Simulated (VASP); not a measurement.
SnO:

```xyz
4
Lattice="3.7986 0.0000 0.0000 0.0000 3.7986 0.0000 0.0000 0.0000 4.8408" Properties=species:S:1:pos:R:3 pbc="T T T"
Sn    1.8993    0.0000    1.1468
Sn    0.0000    1.8993    3.6940
O     0.0000    0.0000    0.0000
O     1.8993    1.8993    0.0000
```

```yaml
Program: VASP 6.6.1
Task: relaxation of cell and atoms
Functional: LDA
Potentials_or_basis: VASP PAW LDA potentials, release 64 (Sn_d, O)
Cutoff: 600 eV
k_mesh: 6 × 6 × 6
Occupations: methfessel-paxton, width 0.01 eV
Spin: no spin polarisation
```

At the start: pressure -2.0 GPa; volume 17.46 Å³/atom.

**Question.** Where does the relaxation end?

**Answer.** Over 12 steps the energy falls by 6.9 meV/atom and the volume is 16.41 Å³/atom (-6.0 %); space group P4/nmm (No. 129, to 0.1 Å) before and after.

Step by step:
```
step  energy change (eV)  largest force (eV/Å)  pressure (GPa)  volume (Å³)
   1              0.0000                0.0091           -2.00        69.85
   2             -0.0052                0.4536            1.30        67.67
   3             -0.0086                0.2707           -0.02        68.50
   4             -0.0144                0.1837           -0.11        67.95
   5             -0.0189                0.1568           -0.11        66.36
   6             -0.0200                0.0233           -0.15        66.92
   7             -0.0244                0.0120            0.10        66.34
   8             -0.0270                0.0621            0.55        65.45
   9             -0.0247                0.1888           -1.08        65.92
  10             -0.0276                0.0174            0.04        65.60
  11             -0.0276                0.0194            0.02        65.60
  12             -0.0276                0.0009            0.02        65.63
```

Final structure:
```yaml
crystal:
  lattice:
    - [3.76500, 0.00000, 0.00000]
    - [0.00000, 3.76500, 0.00000]
    - [0.00000, 0.00000, 4.63025]
  atoms:
    - { symbol: Sn, position: [0.50000, 0.00000, 0.24846] }
    - { symbol: Sn, position: [0.00000, 0.50000, 0.75154] }
    - { symbol: O, position: [0.00000, 0.00000, 0.00000] }
    - { symbol: O, position: [0.50000, 0.50000, 0.00000] }
```

Cost: the LDA cell relaxation behind this (4 atoms in its input) took 7.7 min of wall time on one MPI rank of Intel Xeon Platinum 8259CL (Skylake/Cascade Lake). Command: `mpirun -np 1 vasp_std > vasp.out`. The host was shared with other jobs.
